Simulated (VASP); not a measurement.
# Al4Co (I4/mmm) in VASP: notebook

Runs on Al4Co. Level: PBE. Tasks: single point.

Program: VASP 6.6.1. These are calculated values, not measurements. Logs are shortened: lines on timing, memory, paths and dates and some standing lists are left out, and cuts for length are marked.

## Step 1: The cell of the first run

Symmetry: I4/mmm, No. 139, tetragonal system. The conventional cell has a = 3.494 Å, b = 3.494 Å, c = 13.739 Å, α = 90.00°, β = 90.00°, γ = 90.00°. Within 3.3 Å of Al (site symmetry -4m2) lie 8 Al at 2.47 to 2.79 Å. Al (site symmetry 4mm) has 5 Al at 2.52 to 2.79 Å and 4 Co at 2.77 Å within 3.3 Å. Within 3.7 Å of Co (site symmetry 4/mmm) lie 8 Al at 2.77 Å and 4 Co at 3.49 Å.

## Step 2: Single point, PBE, collinear spin, ferromagnetic start

Input file INCAR:

```
SYSTEM = Al4Co
PREC     = Accurate       ! precision mode
ENCUT    = 520            ! plane-wave cutoff, eV
EDIFF    = 1E-6           ! SCF threshold, eV
ISMEAR   = 0              ! smearing method
SIGMA    = 0.2            ! smearing width, eV
LREAL    = .FALSE.        ! projectors in reciprocal space
LASPH    = .TRUE.         ! aspherical terms in the spheres
NELM     = 150            ! most SCF steps
ALGO     = Normal         ! electronic algorithm
ISIF     = 2              ! what is computed and relaxed
LWAVE    = .FALSE.        ! write WAVECAR
LCHARG   = .TRUE.         ! write CHGCAR
ISPIN    = 2              ! spin polarisation
MAGMOM   = 0 0 0 0 3      ! initial moments
LORBIT   = 11             ! projections on sites
LMAXMIX  = 4              ! l up to which the mixer works
GGA      = PE             ! functional
LELF     = .TRUE.         ! ELF
LVHAR    = .TRUE.       
NBANDS   = 22             ! bands
```

Input file KPOINTS:

```
regular mesh
0
G
  6 6 6
  0 0 0
```

Input file POSCAR:

```
Al4Co
1.0
   -1.7471063109      1.7471063109      6.8694414969
    1.7471063109     -1.7471063109      6.8694414969
    1.7471063109      1.7471063109     -6.8694414969
Al Co
4 1
Direct
    0.2500000000      0.7500000000      0.5000000000
    0.4081616452      0.4081616452      0.0000000000
    0.7500000000      0.2500000000      0.5000000000
    0.5918383548      0.5918383548      0.0000000000
    0.0000000000      0.0000000000      0.0000000000
```

Potentials or basis: VASP PAW PBE potentials, release 64 (Al, Co).

On the command line:

```
> cat potpaw_PBE.64/Al/POTCAR potpaw_PBE.64/Co/POTCAR > POTCAR
> mpirun -np 1 vasp_std > vasp.out
```

OUTCAR:

```text
SYSTEM = Al4Co
   PREC = Accurate
   ENCUT = 520
   EDIFF = 1E-6
   ISMEAR = 0
   LREAL = .FALSE.
   LASPH = .TRUE.
   NELM = 150
   ISIF = 2
   ISPIN = 2
   LORBIT = 11
   GGA = PE

 ion  position               nearest neighbor table
   1  0.250  0.750  0.500-   3 2.47   3 2.47   3 2.47   3 2.47   2 2.79   4 2.79   4 2.79   2 2.79

   2  0.408  0.408  0.000-   4 2.52   5 2.77   5 2.77   5 2.77   5 2.77   1 2.79   3 2.79   1 2.79
                             3 2.79
   3  0.750  0.250  0.500-   1 2.47   1 2.47   1 2.47   1 2.47   2 2.79   4 2.79   4 2.79   2 2.79

   4  0.592  0.592  0.000-   2 2.52   5 2.77   5 2.77   5 2.77   5 2.77   3 2.79   1 2.79   3 2.79
                             1 2.79
   5  0.000  0.000  0.000-   4 2.77   4 2.77   4 2.77   2 2.77   4 2.77   2 2.77   2 2.77   2 2.77

  LATTYP: Found a body centered tetragonal cell.
 ALAT       =     3.4942126218
 C/A-ratio  =     3.9318966763

  Lattice vectors:

 A1 = (  -1.7471063109,   1.7471063109,   6.8694414969)
 A2 = (   1.7471063109,  -1.7471063109,   6.8694414969)
 A3 = (   1.7471063109,   1.7471063109,  -6.8694414969)

Analysis of symmetry for initial positions (statically):
=====================================================================
 Subroutine PRICEL returns:
 Original cell was already a primitive cell.

 Routine SETGRP: Setting up the symmetry group for a
 body centered tetragonal supercell.

 Subroutine GETGRP returns: Found 16 space group operations
 (whereof 16 operations were pure point group operations)
 out of a pool of 16 trial point group operations.

The static configuration has the point symmetry D_4h.

Analysis of symmetry for dynamics (positions and initial velocities):
=====================================================================
 Subroutine PRICEL returns:
 Original cell was already a primitive cell.

 Routine SETGRP: Setting up the symmetry group for a
 body centered tetragonal supercell.

 Subroutine GETGRP returns: Found 16 space group operations
 (whereof 16 operations were pure point group operations)
 out of a pool of 16 trial point group operations.

The dynamic configuration has the point symmetry D_4h.

Analysis of structural, dynamic, and magnetic symmetry:
=====================================================================
 Subroutine PRICEL returns:
 Original cell was already a primitive cell.

 Routine SETGRP: Setting up the symmetry group for a
 body centered tetragonal supercell.

 Subroutine GETGRP returns: Found 16 space group operations
 (whereof 16 operations were pure point group operations)
 out of a pool of 16 trial point group operations.

[... 131 lines left out ...]
   GGA     = PE    functional components
   LHFCALC =     F    Hartree Fock is set to
   AEXX    =    0.0000 exact exchange contribution
   IVDW    =     0    specifies the selected vdW correction
   LEPSILON=     F    determine dielectric tensor
   LRPA    =     F    only Hartree local field effects (RPA)
 spin polarized calculation
 Gauss-broadening in eV      SIGMA  =   0.20
  energy-cutoff  :      520.00
  volume of cell :       83.87
 maximum number of plane-waves:      2281
   NGX = 27   NGY = 27   NGZ = 27

 number of electron      21.0000002 magnetization       1.0281261

 Free energy of the ion-electron system (eV)
  ---------------------------------------------------
  ext. energy  EPLUGINS =         0.00000000
  ---------------------------------------------------
  free energy    TOTEN  =       -20.15264587 eV

  energy without entropy =      -20.08658157  energy(sigma->0) =      -20.11961372

 E-fermi :   7.2509     XC(G=0): -10.2477

 val. band max:        7.2432139465   @ k =   0.5000   0.1667  -0.0000
 cond. band min:       7.2706064770   @ k =  -0.3333   0.1667  -0.0000
 fundamental gap:      0.0273925305
 Fermi energy:         7.2509484573

 spin component 1

 k-point     1 :       0.0000    0.0000    0.0000
  band No.  band energies     occupation
      1      -3.4617      1.00000
      2      -0.1465      1.00000
      3       0.4670      1.00000
      4       4.6824      1.00000
      5       5.3243      1.00000
      6       5.6435      1.00000
[... 589 lines left out ...]
     21      14.9933      0.00000
     22      15.0626      0.00000

 [... further k-points ...]

 spin component 2

 k-point     1 :       0.0000    0.0000    0.0000
  band No.  band energies     occupation
      1      -3.4761      1.00000
      2      -0.1582      1.00000
      3       0.4386      1.00000
      4       5.9665      1.00000
      5       6.3336      1.00000
      6       6.3336      1.00000
[... 589 lines left out ...]
     21      15.0312      0.00000
     22      15.1325      0.00000

 [... further k-points ...]
[... 5 lines left out ...]
  --------------------------------------------------------------------------------------
  -------------------------------------------------------------------------------------
  Total        0.0121040      0.0121040      0.3185942      0.0000000     -0.0000000      0.0000000
  in kB        0.2312175      0.2312175      6.0859505      0.0000000     -0.0000000      0.0000000
  external PRESSURE =       2.1827952 kB  Pullay stress =       0.0000000 kB

 VOLUME and BASIS-vectors are now :
 -----------------------------------------------------------------------------
  energy-cutoff  :      520.00
  volume of cell :       83.87
      direct lattice vectors                 reciprocal lattice vectors
    -1.747106311  1.747106311  6.869441497     0.000000000  0.286187507  0.072786121
     1.747106311 -1.747106311  6.869441497     0.286187507  0.000000000  0.072786121
     1.747106311  1.747106311 -6.869441497     0.286187507  0.286187507  0.000000000

 POSITION                                       TOTAL-FORCE (eV/Angst)
 -----------------------------------------------------------------------------------
      1.74711     -0.00000      3.43472         0.000000      0.000000     -0.000000
      0.00000      0.00000      5.60769         0.000000      0.000000     -0.013637
     -0.00000      1.74711      3.43472         0.000000      0.000000     -0.000000
      0.00000      0.00000      8.13120        -0.000000     -0.000000      0.013637
      0.00000      0.00000      0.00000         0.000000      0.000000     -0.000000
 -----------------------------------------------------------------------------------
    total drift:                                0.000000      0.000000      0.000000

  FREE ENERGIE OF THE ION-ELECTRON SYSTEM (eV)
  ---------------------------------------------------
  free  energy   TOTEN  =       -20.1526458708 eV

  energy  without entropy=      -20.0865815662  energy(sigma->0) =      -20.11961372

 total charge

# of ion       s       p       d       tot
------------------------------------------
    1        0.483   0.387   0.000   0.870
    2        0.421   0.331   0.000   0.752
    3        0.483   0.387   0.000   0.870
    4        0.421   0.331   0.000   0.752
    5        0.342   0.253   7.330   7.926
--------------------------------------------------
tot          2.149   1.689   7.330  11.168

 magnetization (x)

# of ion       s       p       d       tot
------------------------------------------
    1       -0.000   0.001   0.000   0.001
    2        0.003  -0.008   0.000  -0.006
    3       -0.000   0.001   0.000   0.001
    4        0.003  -0.008   0.000  -0.006
    5        0.023  -0.002   1.132   1.153
--------------------------------------------------
tot          0.028  -0.016   1.132   1.144
```

OSZICAR:

```text
N       E                     dE             d eps       ncg     rms          rms(c)
DAV:   1     0.612437975542E+02    0.61244E+02   -0.76329E+03  2640   0.818E+02
DAV:   2    -0.197731741177E+02   -0.81017E+02   -0.74017E+02  2802   0.161E+02
DAV:   3    -0.238770247178E+02   -0.41039E+01   -0.39594E+01  3332   0.387E+01
DAV:   4    -0.239744692019E+02   -0.97444E-01   -0.97124E-01  3136   0.568E+00
[... 10 lines left out ...]
DAV:  15    -0.201526375311E+02   -0.10861E-03   -0.27424E-04  3638   0.164E-01    0.617E-02
DAV:  16    -0.201526760322E+02   -0.38501E-04   -0.15824E-04  3862   0.123E-01    0.879E-02
DAV:  17    -0.201526409083E+02    0.35124E-04   -0.11686E-04  3630   0.968E-02    0.205E-02
DAV:  18    -0.201526453992E+02   -0.44909E-05   -0.88908E-06  3450   0.220E-02    0.141E-02
DAV:  19    -0.201526458708E+02   -0.47164E-06   -0.73820E-06  3042   0.308E-02
   1 F= -.20152646E+02 E0= -.20119614E+02  d E =-.660643E-01  mag=     1.0278
```

It took 6.4 min on 1 thread of Intel Xeon Platinum 8488C (Sapphire Rapids), shared host; peak memory 0.55 GiB.

What came out:

| Property | Result |
| --- | --- |
| Free energy | -20.1526 eV |
| Pressure | 0.2 GPa |
| Largest force | 0.014 eV/Å |
| Band gap on the k mesh | zero (filled and empty bands overlap) |
| Net moment | 1.03 μB per cell |
| Site moments | Al +0.00, -0.01 (each value once); Co +1.15 μB |
| Valence electrons inside the program's atomic spheres | Al 0.87, 0.75 (each value once); Co 7.93 |

Forces on the atoms (eV/Å):
```
Al   0.000  0.000  0.000
Al   0.000  0.000 -0.014
Al   0.000  0.000  0.000
Al   0.000  0.000  0.014
Co   0.000  0.000  0.000
```

Stress tensor (GPa, compression positive):
```
0.02 0.00 0.00
0.00 0.02 0.00
0.00 0.00 0.61
```

Levels at points of the mesh, in eV from the Fermi level:
Spin up:
```
           k point  band 9  band 10  band 11  band 12  band 13  band 14
(0.00, 0.00, 0.00)    0.25     0.25     1.12     2.30     2.30     2.43
(0.50, 0.00, 0.00)   -1.46    -1.44    -0.53     1.76     2.60     2.63
(0.50, 0.50, 0.00)   -1.76    -1.58    -1.00    -0.36    -0.32     0.13
(0.50, 0.50, 0.50)   -1.30    -0.03    -0.03     1.92     3.01     3.49
```
Spin down:
```tsv
k point	band 6	band 7	band 8	band 9	band 10	band 11	band 12	band 13	band 14	band 15
(0.00, 0.00, 0.00)	-0.92	-0.77	-0.76	0.34	0.34	1.09	2.26	2.26	2.44	2.68
(0.50, 0.00, 0.00)	-2.58	-1.39	-0.92	-0.65	0.07	0.25	1.73	2.59	2.65	3.21
(0.50, 0.50, 0.00)	-2.83	-2.33	-1.13	-1.05	-0.86	-0.34	0.07	0.41	0.56	1.08
(0.50, 0.50, 0.50)	-0.79	-0.79	-0.76	-0.10	-0.05	-0.05	2.02	3.13	3.46	3.46
```

## Step 3: Single point, PBE, collinear spin, ferromagnetic start

Input file INCAR:

```
SYSTEM = Al4Co
PREC = Accurate ; ENCUT = 520
EDIFF = 1E-7 ; ISMEAR = 0
SIGMA = 0.2 ; LREAL = .False.
LASPH = .True. ; NELM = 150
ALGO = Normal ; ISIF = 2
LWAVE = .False. ; LCHARG = .True.
ISPIN = 2 ; MAGMOM = 0 0 0 0 3
LORBIT = 11 ; LMAXMIX = 4
GGA = PE ; LELF = .True.
LVHAR = .True. ; NBANDS = 22
```

Input file KPOINTS:

```
Automatic mesh
0
Gamma
  6 6 6
  0 0 0
```

Input file POSCAR:

```
Al4Co
1.0
   -1.7407330540      1.7407330540      6.9287447517
    1.7407330540     -1.7407330540      6.9287447517
    1.7407330540      1.7407330540     -6.9287447517
Al Co
4 1
Direct
    0.7500000000      0.2500000000      0.5000000000
    0.2500000000      0.7500000000      0.5000000000
    0.4084881357      0.4084881357      0.0000000000
    0.5915118643      0.5915118643      0.0000000000
    0.0000000000      0.0000000000      0.0000000000
```

Potentials or basis: VASP PAW PBE potentials, release 64 (Al, Co).

On the command line:

```
> cat potpaw_PBE.64/Al/POTCAR potpaw_PBE.64/Co/POTCAR > POTCAR
> mpirun -np 1 vasp_std > vasp.out
```

It took 8.8 min on 1 thread of Intel Xeon Platinum 8488C (Sapphire Rapids), shared host; peak memory 0.57 GiB.

Results (log left out):

```
Free energy                                           : -20.1536 eV
Pressure                                              : 0.2 GPa
Largest force                                         : 0.021 eV/Å
Net moment                                            : 1.09 μB per cell
Site moments                                          : Al +0.00, -0.00 (each value once); Co +1.19 μB
Valence electrons inside the program's atomic spheres : Al 0.87, 0.75 (each value once); Co 7.93
```

Forces in eV/Å, atoms in the order of the input:
```
Al   0.000  0.000  0.000
Al   0.000  0.000  0.000
Al   0.000  0.000 -0.021
Al   0.000  0.000  0.021
Co   0.000  0.000  0.000
```

Stress tensor (GPa, compression positive):
```
0.28 0.00 0.00
0.00 0.28 0.00
0.00 0.00 0.15
```

Levels at points of the mesh, in eV from the Fermi level:
Spin up:
```tsv
k point	band 7	band 8	band 9	band 10	band 11	band 12	band 13	band 14	band 15	band 16
(0.00, 0.00, 0.00)	-1.63	-1.58	0.31	0.31	1.06	2.29	2.38	2.38	2.38	3.14
(0.50, 0.00, 0.00)	-2.08	-1.97	-1.48	-1.48	-0.59	1.65	2.70	2.73	2.96	5.12
(0.50, 0.50, 0.00)	-2.67	-1.81	-1.79	-1.62	-1.02	-0.34	-0.32	0.13	0.58	2.15
(0.50, 0.50, 0.50)	-1.59	-1.58	-1.34	0.06	0.06	1.96	3.12	3.52	3.52	4.50
```
Spin down:
```csv
k point,band 6,band 7,band 8,band 9,band 10,band 11,band 12,band 13,band 14,band 15
"(0.00, 0.00, 0.00)",-0.90,-0.81,-0.77,0.41,0.41,1.04,2.35,2.35,2.37,2.57
"(0.50, 0.00, 0.00)",-2.59,-1.39,-0.93,-0.65,0.07,0.25,1.62,2.69,2.75,3.16
"(0.50, 0.50, 0.00)",-2.79,-2.32,-1.16,-1.06,-0.84,-0.33,0.10,0.43,0.56,1.10
"(0.50, 0.50, 0.50)",-0.79,-0.79,-0.77,-0.10,0.05,0.05,2.06,3.24,3.50,3.50
```

## Step 4: Single point, PBE (13.29 Å³/atom)

This run uses another cell than the first one, of 13.29 Å³/atom.

Input file INCAR:

```
SYSTEM = Al4Co
PREC = Accurate
ENCUT = 520
EDIFF = 1E-6
ISMEAR = 0
SIGMA = 0.1
LREAL = .FALSE.
LASPH = .TRUE.
NELM = 60
ALGO = Fast
ISIF = 2
LWAVE = .FALSE.
LCHARG = .FALSE.
GGA = PE
NBANDS = 18
```

Input file KPOINTS:

```
Automatic mesh
0
G
  14 14 14
  0 0 0
```

Input file POSCAR:

```
Al4Co
1.0
   -1.3508814345      1.3508814345      9.1006832963
    1.3508814345     -1.3508814345      9.1006832963
    1.3508814345      1.3508814345     -9.1006832963
Al Co
4 1
Direct
    0.8059730381      0.8059730381      0.0000000000
    0.4183337802      0.4183337802      0.0000000000
    0.1940269619      0.1940269619      0.0000000000
    0.5816662198      0.5816662198      0.0000000000
    0.0000000000      0.0000000000      0.0000000000
```

On the command line:

```
> cat potpaw_PBE.64/Al/POTCAR potpaw_PBE.64/Co/POTCAR > POTCAR
> mpirun -np 1 vasp_std > vasp.out
```

It took 38 min on 1 thread of AMD EPYC 9R45 (Zen 5), shared host; peak memory 0.87 GiB.

It converged, with:

- Free energy: -22.9699 eV
- Pressure: 11.9 GPa
- Largest force: 0.003 eV/Å
- Band gap on the k mesh: zero (an odd number of electrons rules out a gap without spin polarisation)

Forces on the atoms (eV/Å):
```
Al   0.000  0.000  0.003
Al   0.000  0.000  0.001
Al   0.000  0.000 -0.003
Al   0.000  0.000 -0.001
Co   0.000  0.000  0.000
```

Levels at points of the mesh, in eV from the Fermi level:
```
           k point  band 7  band 8  band 9  band 10  band 11  band 12  band 13  band 14
(0.00, 0.00, 0.00)   -1.56   -1.13   -1.13    -0.50     3.60     5.54     6.31     7.54
(0.50, 0.00, 0.00)   -3.00   -1.81   -1.57    -1.42    -0.93    -0.12     1.17     1.82
(0.50, 0.50, 0.00)   -1.83   -0.68   -0.68    -0.45    -0.02     0.11     0.47     1.45
(0.50, 0.50, 0.50)   -1.34   -1.13   -1.13    -0.50     1.49     6.40     7.23     7.23
```

Caveat: the cell stands under pressure; the run has no spin polarisation. Spin polarisation is off, so any magnetic state and its effect on volume and gap are missing.

## Step 5: Summary

```tsv
spin	cell	k mesh	smearing	gap on the mesh (eV)	pressure (GPa)	moment (μB)	largest force (eV/Å)
collinear, ferromagnetic start	a = 7.300 Å, angles 152.3, 152.3, 39.6°, 5 atoms, atomic positions A	6 × 6 × 6	gaussian 0.2 eV	none	0.2	1.03	0.01
collinear, ferromagnetic start	a = 7.353 Å, angles 152.6, 152.6, 39.1°, 5 atoms, atomic positions B	6 × 6 × 6	gaussian 0.2 eV	none	0.2	1.09	0.02
off	a = 9.299 Å, angles 163.3, 163.3, 23.7°, 5 atoms, atomic positions C	14 × 14 × 14	gaussian 0.1 eV	none	11.9	-	-
```

Alike in all rows: task single point; level PBE; potentials or basis VASP PAW PBE potentials, release 64 (Al, Co); cutoff (eV) 520.

Caveats: the cell stands under pressure (at least some runs).

Absolute energies hang on the potentials; compare differences alone.

The gap in the log of VASP goes by the Fermi energy; the results here count the filled bands.